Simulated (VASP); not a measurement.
# FePt (R-3m) in VASP: notebook

Aim: see how the results for FePt move with the level of theory and the settings. Levels: PBE, r2SCAN. Tasks: single point.

All numbers are computed with VASP 6.6.1; they aren't measurements. Logs are shortened: lines on timing, memory, paths and dates and some standing lists are left out, and cuts for length are marked.

## (1) The cell of the first run

It takes space group R-3m (No. 166, trigonal). The conventional cell has a = 2.668 Å, b = 2.668 Å, c = 13.072 Å, α = 90.00°, β = 90.00°, γ = 120.00°. Fe (site symmetry -3m) has 6 Fe at 2.67 Å and 6 Pt at 2.67 Å within 3.5 Å. Within 3.5 Å of Pt (site symmetry -3m) lie 6 Fe at 2.67 Å and 6 Pt at 2.67 Å.

## (2) Single point, PBE, collinear spin, ferromagnetic start

INCAR reads:

```
SYSTEM = FePt
ALGO     = Fast           ! electronic algorithm
EDIFF    = 1E-7           ! SCF threshold, eV
ENCUT    = 520            ! plane-wave cutoff, eV
GGA      = PE             ! functional
ISIF     = 2              ! what is computed and relaxed
ISMEAR   = 0              ! smearing method
ISPIN    = 2              ! spin polarisation
LASPH    = .True.         ! aspherical terms in the spheres
LCHARG   = .True.         ! write CHGCAR
LELF     = .True.         ! ELF
LMAXMIX  = 4              ! l up to which the mixer works
LORBIT   = 11             ! projections on sites
LREAL    = .False.        ! projectors in reciprocal space
LVHAR    = .True.       
LWAVE    = .False.        ! write WAVECAR
MAGMOM   = 3 0            ! initial moments
NBANDS   = 20             ! bands
NELM     = 150            ! most SCF steps
PREC     = Accurate       ! precision mode
SIGMA    = 0.1            ! smearing width, eV
```

KPOINTS reads:

```
k-points
0
Gamma
  6 6 6
  0 0 0
```

POSCAR reads:

```
FePt
1.0
   -1.8867859018     -1.8867859018     -3.7735718036
   -1.8867859018     -3.7735718036     -1.8867859018
   -3.7735718036     -1.8867859018     -1.8867859018
Fe Pt
1 1
Direct
    0.0000000000      0.0000000000      0.0000000000
    0.5000000000      0.5000000000      0.5000000000
```

Potentials or basis: VASP PAW PBE potentials, release 64 (Fe, Pt).

The run is started by

```console
cat potpaw_PBE.64/Fe/POTCAR potpaw_PBE.64/Pt/POTCAR > POTCAR
mpirun -np 1 vasp_std > vasp.out
```

OUTCAR:

```text
SYSTEM = FePt
   EDIFF = 1E-7
   ENCUT = 520
   GGA = PE
   ISIF = 2
   ISMEAR = 0
   ISPIN = 2
   LASPH = .True.
   LORBIT = 11
   LREAL = .False.
   NELM = 150
   PREC = Accurate

 ion  position               nearest neighbor table
   1  0.000  0.000  0.000-   2 2.67   2 2.67   2 2.67   2 2.67   2 2.67   2 2.67
   2  0.500  0.500  0.500-   1 2.67   1 2.67   1 2.67   1 2.67   1 2.67   1 2.67

  LATTYP: Found a trigonal (rhomboedric) cell.
 ALAT       =     4.6216627133
 COS(alpha) =     0.8333333333

  Lattice vectors:

 A1 = (  -1.8867859018,  -1.8867859018,  -3.7735718036)
 A2 = (  -1.8867859018,  -3.7735718036,  -1.8867859018)
 A3 = (  -3.7735718036,  -1.8867859018,  -1.8867859018)

Analysis of symmetry for initial positions (statically):
=====================================================================
 Subroutine PRICEL returns:
 Original cell was already a primitive cell.

 Routine SETGRP: Setting up the symmetry group for a
 trigonal (rhombohedral) supercell.

 Subroutine GETGRP returns: Found 12 space group operations
 (whereof 12 operations were pure point group operations)
 out of a pool of 12 trial point group operations.

The static configuration has the point symmetry D_3d.

Analysis of symmetry for dynamics (positions and initial velocities):
=====================================================================
 Subroutine PRICEL returns:
 Original cell was already a primitive cell.

 Routine SETGRP: Setting up the symmetry group for a
 trigonal (rhombohedral) supercell.

 Subroutine GETGRP returns: Found 12 space group operations
 (whereof 12 operations were pure point group operations)
 out of a pool of 12 trial point group operations.

The dynamic configuration has the point symmetry D_3d.

Analysis of structural, dynamic, and magnetic symmetry:
=====================================================================
 Subroutine PRICEL returns:
 Original cell was already a primitive cell.

 Routine SETGRP: Setting up the symmetry group for a
 trigonal (rhombohedral) supercell.

 Subroutine GETGRP returns: Found 12 space group operations
 (whereof 12 operations were pure point group operations)
 out of a pool of 12 trial point group operations.

The overall configuration has the point symmetry D_3d.

 Subroutine INISYM returns: Found 12 space group operations
 (whereof 12 operations are pure point group operations),
 and found     1 'primitive' translations

[... 116 lines left out ...]
  Fermi-wavevector in a.u.,A,eV,Ry     =   1.432484  2.707002 27.919288  2.052010
  Thomas-Fermi vector in A             =   2.552106
   LORBIT       =     11    0 simple, 1 ext, 2 COOP (PROOUT), +10 PAW based schemes
   GGA     = PE    functional components
   LHFCALC =     F    Hartree Fock is set to
   AEXX    =    0.0000 exact exchange contribution
   IVDW    =     0    specifies the selected vdW correction
   LEPSILON=     F    determine dielectric tensor
   LRPA    =     F    only Hartree local field effects (RPA)
 spin polarized calculation
 RMM-DIIS sequential band-by-band and
 Gauss-broadening in eV      SIGMA  =   0.10
  energy-cutoff  :      520.00
  volume of cell :       26.87
 maximum number of plane-waves:       745
 NGX is ok and might be reduce to    36
   NGX = 17   NGY = 17   NGZ = 17

 number of electron      17.9999998 magnetization       3.0679523

 Free energy of the ion-electron system (eV)
  ---------------------------------------------------
  ext. energy  EPLUGINS =         0.00000000
  ---------------------------------------------------
  free energy    TOTEN  =       -14.62797323 eV

  energy without entropy =      -14.62490241  energy(sigma->0) =      -14.62643782

 E-fermi :   9.1457     XC(G=0): -13.2064

 val. band max:        9.1090578882   @ k =   0.5000   0.3333   0.3333
 cond. band min:       9.1793618767   @ k =  -0.1667   0.1667   0.0000
 fundamental gap:      0.0703039885
 Fermi energy:         9.1457305498

 spin component 1

 k-point     1 :       0.0000    0.0000    0.0000
  band No.  band energies     occupation
      1      -0.9021      1.00000
      2       2.3440      1.00000
      3       4.9198      1.00000
      4       4.9198      1.00000
      5       5.9605      1.00000
      6       6.1866      1.00000
[... 541 lines left out ...]
     19      28.0644      0.00000
     20      29.6265      0.00000

 [... further k-points ...]

 spin component 2

 k-point     1 :       0.0000    0.0000    0.0000
  band No.  band energies     occupation
      1      -0.8046      1.00000
      2       2.6140      1.00000
      3       5.1997      1.00000
      4       5.1997      1.00000
      5       7.3490      1.00000
      6       7.3490      1.00000
[... 541 lines left out ...]
     19      28.2539      0.00000
     20      29.9094      0.00000

 [... further k-points ...]

------------------------ aborting loop because EDIFF is reached ----------------------------------------

  FORCE on cell =-STRESS in cart. coord.  units (eV):
  Direction    XX          YY          ZZ          XY          YZ          ZX
  --------------------------------------------------------------------------------------
  -------------------------------------------------------------------------------------
  Total        1.7638959      1.7638959      1.7638959     -0.2195362     -0.2195362     -0.2195362
  in kB      105.1854502    105.1854502    105.1854502    -13.0914843    -13.0914843    -13.0914843
  external PRESSURE =     105.1854502 kB  Pullay stress =       0.0000000 kB

 VOLUME and BASIS-vectors are now :
 -----------------------------------------------------------------------------
  energy-cutoff  :      520.00
  volume of cell :       26.87
      direct lattice vectors                 reciprocal lattice vectors
    -1.886785902 -1.886785902 -3.773571804     0.132500460  0.132500460 -0.397501380
    -1.886785902 -3.773571804 -1.886785902     0.132500460 -0.397501380  0.132500460
    -3.773571804 -1.886785902 -1.886785902    -0.397501380  0.132500460  0.132500460

 POSITION                                       TOTAL-FORCE (eV/Angst)
 -----------------------------------------------------------------------------------
      0.00000      0.00000      0.00000         0.000000      0.000000      0.000000
     -3.77357     -3.77357     -3.77357         0.000000     -0.000000     -0.000000
 -----------------------------------------------------------------------------------
    total drift:                               -0.000000     -0.000000     -0.000000

  FREE ENERGIE OF THE ION-ELECTRON SYSTEM (eV)
  ---------------------------------------------------
  free  energy   TOTEN  =       -14.6279732261 eV

  energy  without entropy=      -14.6249024115  energy(sigma->0) =      -14.62643782

 total charge

# of ion       s       p       d       tot
------------------------------------------
    1        0.417   0.456   6.165   7.037
    2        0.729   0.729   8.071   9.529
--------------------------------------------------
tot          1.146   1.185  14.236  16.566

 magnetization (x)

# of ion       s       p       d       tot
------------------------------------------
    1       -0.009  -0.024   2.866   2.833
    2       -0.012  -0.049   0.284   0.223
--------------------------------------------------
tot         -0.021  -0.073   3.150   3.057
```

OSZICAR:

```text
N       E                     dE             d eps       ncg     rms          rms(c)
DAV:   1     0.932334424829E+02    0.93233E+02   -0.86429E+03  2752   0.100E+03
DAV:   2    -0.119183282305E+02   -0.10515E+03   -0.92923E+02  2640   0.218E+02
DAV:   3    -0.158414741593E+02   -0.39231E+01   -0.38157E+01  3004   0.480E+01
DAV:   4    -0.158868005256E+02   -0.45326E-01   -0.45291E-01  2852   0.439E+00
DAV:   5    -0.158879411231E+02   -0.11406E-02   -0.11406E-02  3124   0.776E-01    0.172E+01
RMM:   6    -0.156540478610E+02    0.23389E+00   -0.41046E+00  2970   0.208E+01    0.159E+01
RMM:   7    -0.150590104640E+02    0.59504E+00   -0.10909E+00  2903   0.956E+00    0.117E+01
RMM:   8    -0.146676412539E+02    0.39137E+00   -0.11936E-01  2995   0.330E+00    0.457E+00
RMM:   9    -0.146337946987E+02    0.33847E-01   -0.41834E-02  2825   0.132E+00    0.250E+00
RMM:  10    -0.146262335059E+02    0.75612E-02   -0.51855E-03  3106   0.605E-01    0.925E-01
RMM:  11    -0.146278519967E+02   -0.16185E-02   -0.23586E-03  3125   0.354E-01    0.248E-01
RMM:  12    -0.146278506914E+02    0.13052E-05   -0.52108E-04  3613   0.166E-01    0.192E-01
RMM:  13    -0.146279509498E+02   -0.10026E-03   -0.94864E-05  3162   0.696E-02    0.833E-02
RMM:  14    -0.146279726733E+02   -0.21724E-04   -0.24142E-05  3420   0.331E-02    0.219E-02
RMM:  15    -0.146279733654E+02   -0.69208E-06   -0.68652E-06  3593   0.171E-02    0.886E-03
RMM:  16    -0.146279733129E+02    0.52463E-07   -0.16501E-06  3414   0.711E-03    0.553E-03
RMM:  17    -0.146279731928E+02    0.12019E-06   -0.17130E-07  2285   0.305E-03    0.142E-03
RMM:  18    -0.146279732261E+02   -0.33334E-07   -0.45503E-08  1617   0.150E-03
   1 F= -.14627973E+02 E0= -.14626438E+02  d E =-.307081E-02  mag=     3.0679
```

stdout:

```text
POSCAR found type information on POSCAR FePt
 POSCAR found :  2 types and       2 ions
 scaLAPACK will be used
 LDA part: xc-table for (Slater+PW92), standard interpolation
 POSCAR, INCAR and KPOINTS ok, starting setup
 FFT: planning ... GRIDC
 FFT: planning ... GRID_SOFT
 FFT: planning ... GRID
 WAVECAR not read
 entering main loop
WARNING in EDDRMM: call to ZHEGV failed, returncode =   8  4     19
 num prob  num prob  num prob RMM:  18    -0.146279732261E+02   -0.33334E-07   -0.45503E-08  1617   0.150E-03
```

Run time: 75 s. Hardware: 1 thread of AMD EPYC 9R45 (Zen 5), shared host; peak memory 0.23 GiB.

What came out:

* Free energy: -14.6280 eV
* Pressure: 10.5 GPa
* Net moment: 3.07 μB per cell
* Site moments: Fe +2.83; Pt +0.22 μB
* Valence electrons inside the program's atomic spheres: Fe 7.04; Pt 9.53

Caveat: the k points lie up to 0.46 Å⁻¹ apart; spin-orbit coupling is left out, which moves the levels of the heavy elements.

## (3) Single point, PBE

This run uses another cell than the first one, of 13.19 Å³/atom.

INCAR reads:

```
ALGO = Fast ; EDIFF = 1E-6
ENCUT = 520 ; GGA = PE
ISIF = 2 ; ISMEAR = 0
LASPH = True ; LCHARG = False
LREAL = False ; LWAVE = False
NBANDS = 16 ; NELM = 60
PREC = Accurate ; SIGMA = 0.1
```

KPOINTS reads:

```
k-points
0
Gamma
  18 18 18
```

POSCAR reads:

```
FePt
1.0
   -1.8164743911     -1.8164743911     -3.7117495649
   -1.8164743911     -3.7117495649     -1.8164743911
   -3.7117495649     -1.8164743911     -1.8164743911
Fe Pt
1 1
Direct
    1.0000000000      0.0000000000      0.0000000000
    0.5000000000      0.5000000000      0.5000000000
```

Potentials or basis: VASP PAW PBE potentials, release 64 (Fe, Pt).

The run is started by

```console
cat potpaw_PBE.64/Fe/POTCAR potpaw_PBE.64/Pt/POTCAR > POTCAR
mpirun -np 1 vasp_std > vasp.out
```

Run time: 7 min. Hardware: 1 thread of AMD EPYC 9R45 (Zen 5), shared host; peak memory 0.41 GiB.

It converged, with:

```yaml
Free_energy: -13.9566 eV
Pressure: -0.4 GPa
Band_gap_on_the_k_mesh: zero (bands 9 and 10 overlap by 1.68 eV)
```

Levels at points of the mesh, in eV from the Fermi level:
```
           k point  band 7  band 8  band 9  band 10  band 11  band 12
(0.00, 0.00, 0.00)   -1.87   -0.55   -0.55    -0.15     0.50     0.50
(0.50, 0.00, 0.00)   -1.64   -0.63    0.11     0.58     2.59     3.52
(0.50, 0.50, 0.00)    0.04    0.49    0.51     0.72     0.77     2.04
(0.50, 0.50, 0.50)   -1.68   -1.68   -1.09    -1.09    -0.25    -0.25
```

Caveat: spin-orbit coupling is left out, which moves the levels of the heavy elements; the run has no spin polarisation. Spin polarisation is off, so any magnetic state and its effect on volume and gap are missing.

## (4) Single point, PBE

This run uses another cell than the first one, of 14.13 Å³/atom.

INCAR reads:

```
PREC = Accurate ; ENCUT = 520
EDIFF = 1E-6 ; ISMEAR = 0
SIGMA = 0.1 ; LREAL = False
LASPH = True ; NELM = 80
ALGO = Fast ; ISIF = 2
LWAVE = False ; LCHARG = False
GGA = PE ; NBANDS = 16
```

KPOINTS reads:

```
Automatic mesh
0
Gamma
  18 18 18
```

POSCAR reads:

```
FePt
1.0
   -1.8829287838     -1.8829287838     -3.8139328512
   -1.8829287838     -3.8139328512     -1.8829287838
   -3.8139328512     -1.8829287838     -1.8829287838
Fe Pt
1 1
Direct
    0.0000000000      0.0000000000      0.0000000000
    0.5000000000      0.5000000000      0.5000000000
```

The run is started by

```console
cat potpaw_PBE.64/Fe/POTCAR potpaw_PBE.64/Pt/POTCAR > POTCAR
mpirun -np 1 vasp_std > vasp.out
```

It took 7.2 min on 1 thread of AMD EPYC 9R45 (Zen 5), shared host; peak memory 0.42 GiB.

The run converged. Its results:

```yaml
Free_energy: -13.8575 eV
Pressure: -15.0 GPa
Band_gap_on_the_k_mesh: zero (bands 9 and 10 overlap by 1.49 eV)
```

Stress tensor (GPa, compression positive):
```
-15.05  -1.05  -1.05
 -1.05 -15.05  -1.05
 -1.05  -1.05 -15.05
```

Levels at points of the mesh, in eV from the Fermi level:
| k point | band 5 | band 6 | band 7 | band 8 | band 9 | band 10 | band 11 | band 12 | band 13 | band 14 |
| --- | --- | --- | --- | --- | --- | --- | --- | --- | --- | --- |
| (0.00, 0.00, 0.00) | -2.19 | -2.19 | -1.75 | -0.51 | -0.51 | -0.12 | 0.42 | 0.42 | 6.24 | 15.20 |
| (0.50, 0.00, 0.00) | -2.34 | -2.30 | -1.45 | -0.53 | 0.10 | 0.55 | 2.45 | 3.28 | 7.39 | 8.43 |
| (0.50, 0.50, 0.00) | -1.73 | -0.33 | 0.04 | 0.40 | 0.46 | 0.64 | 0.67 | 2.05 | 5.75 | 9.35 |
| (0.50, 0.50, 0.50) | -3.71 | -1.65 | -1.52 | -1.52 | -0.97 | -0.97 | -0.19 | -0.19 | 12.50 | 15.11 |

Caveat: the cell stands under tension; spin-orbit coupling is left out, which moves the levels of the heavy elements; the run has no spin polarisation.

## (5) Single point, PBE, collinear spin, ferromagnetic start

This run uses another cell than the first one, of 14.15 Å³/atom.

INCAR reads:

```
PREC = Accurate ; ENCUT = 520
EDIFF = 1E-7 ; ISMEAR = 0
SIGMA = 0.1 ; LREAL = False
LASPH = True ; NELM = 150
ALGO = Normal ; ISIF = 2
LWAVE = False ; LCHARG = False
ISPIN = 2 ; MAGMOM = 3.16 0.29
LORBIT = 11 ; LMAXMIX = 4
GGA = PE ; NBANDS = 20
```

KPOINTS reads:

```
regular mesh
0
Gamma
  12 12 12
```

POSCAR reads:

```
FePt
1.0
   -1.8904964074     -1.8904964074     -3.8198806254
   -1.8904964074     -3.8198806254     -1.8904964074
   -3.8198806254     -1.8904964074     -1.8904964074
Fe Pt
1 1
Direct
    0.0000000000      0.0000000000      1.0000000000
    0.5000000000      0.5000000000      0.5000000000
```

The run is started by

```console
cat potpaw_PBE.64/Fe/POTCAR potpaw_PBE.64/Pt/POTCAR > POTCAR
mpirun -np 1 vasp_std > vasp.out
```

It took 5.1 min on 1 thread of AMD EPYC 9R45 (Zen 5), shared host; peak memory 0.34 GiB.

Results (log left out):

```yaml
Free_energy: -14.5781 eV
Pressure: -0.9 GPa
Net_moment: 3.12 μB per cell
Site_moments: Fe +2.89; Pt +0.22 μB
Valence_electrons_inside_the_program's_atomic_spheres: Fe 6.95; Pt 9.39
```

Stress tensor (GPa, compression positive):
```
-0.88  0.06  0.06
 0.06 -0.88  0.06
 0.06  0.06 -0.88
```

Levels at points of the mesh, in eV from the Fermi level:
Spin up:
| k point | band 9 | band 10 | band 11 | band 12 | band 13 | band 14 |
| --- | --- | --- | --- | --- | --- | --- |
| (0.00, 0.00, 0.00) | -1.95 | -0.65 | -0.65 | -0.45 | 5.58 | 15.12 |
| (0.50, 0.00, 0.00) | -1.16 | 0.09 | 1.45 | 3.10 | 6.75 | 8.13 |
| (0.50, 0.50, 0.00) | -0.60 | -0.35 | 0.12 | 1.77 | 5.33 | 8.70 |
| (0.50, 0.50, 0.50) | -1.99 | -1.99 | -1.49 | -1.49 | 11.93 | 14.63 |
Spin down:
| k point | band 4 | band 5 | band 6 | band 7 | band 8 | band 9 | band 10 | band 11 | band 12 | band 13 |
| --- | --- | --- | --- | --- | --- | --- | --- | --- | --- | --- |
| (0.00, 0.00, 0.00) | -3.67 | -1.79 | -1.79 | -1.03 | -0.33 | 0.54 | 0.54 | 1.57 | 1.57 | 6.56 |
| (0.50, 0.00, 0.00) | -2.56 | -2.12 | -1.62 | -0.59 | 0.28 | 0.69 | 1.85 | 3.23 | 3.32 | 7.68 |
| (0.50, 0.50, 0.00) | -2.57 | -0.90 | -0.53 | 0.26 | 1.27 | 1.65 | 1.69 | 1.86 | 1.88 | 6.12 |
| (0.50, 0.50, 0.50) | -3.58 | -3.58 | -1.30 | -1.30 | -0.80 | 0.11 | 0.11 | 1.12 | 1.12 | 12.53 |

Caveat: spin-orbit coupling is left out, which moves the levels of the heavy elements.

(Continued in part 2 of 2.)

The gap in the log of VASP goes by the Fermi energy; the results here count the filled bands.